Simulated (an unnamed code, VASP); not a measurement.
## Li3SiN2 in VASP and in the unnamed code

```xyz
6
Lattice="3.0256 0.0000 0.0000 0.0000 3.0256 0.0000 0.0000 0.0000 6.5849" Properties=species:S:1:pos:R:3 pbc="T T T"
Li    1.5128    0.0000    6.5738
Li    0.0000    1.5128    6.5738
Li    0.0000    0.0000    2.4974
Si    1.5128    1.5128    4.1065
N     1.5128    1.5128    1.7553
N     0.0000    0.0000    4.8329
```

Change from the starting cell: species swapped into the Zr2P3S type (P4mm, No. 99).

Alike in both runs: task relaxation of cell and atoms; functional PBE; k mesh 6 × 6 × 4; occupations gaussian, width 0.1 eV; no spin polarisation.

|  | VASP | unnamed code |
| --- | --- | --- |
| version | VASP 6.6.1 | unnamed code |
| potentials or method | VASP PAW PBE potentials, release 64 (Li_sv, Si, N) | scalar-relativistic, plane waves, PAW |
| plane-wave cutoff (eV) | 600 | 420 |
| valence electrons in the cell | 23 | 23 |

```tsv
	VASP	unnamed code	unnamed code less VASP
gap on the k mesh at the Fermi level, each at its own relaxed structure (eV)	none	none	-
relaxed volume (Å³/atom)	8.66	8.68	+0.022
relaxed length of the cell vector where the two differ most in proportion (Å)	3.202	3.207	+0.0051
```

A gap of «none» marks a metal or a gap that the smearing closes.

Noted on VASP's run: the cutoff is under 1.25 times that of the potentials, so the pressure is a little rough.

Cost of the runs:

|  | VASP | unnamed code |
| --- | --- | --- |
| wall time | not given | 49 s |
| run on | 1 core | 1 thread |
| processor | AMD EPYC 9R45 (Zen 5) | Arm Neoverse V1 |
| launch command | `mpirun -np 1 vasp_std > vasp.out` | `dft run input.yaml --threads 1 --pin off --max-ram 2560MiB --backend cpu --events-out ev --progress --plain --runs-dir out` |

Each time is that of a single run on a host shared with other jobs, which can slow it. The unnamed code's time covers its whole relaxation, of 12 steps. The unnamed code was a development build. These times show the scale of the cost.
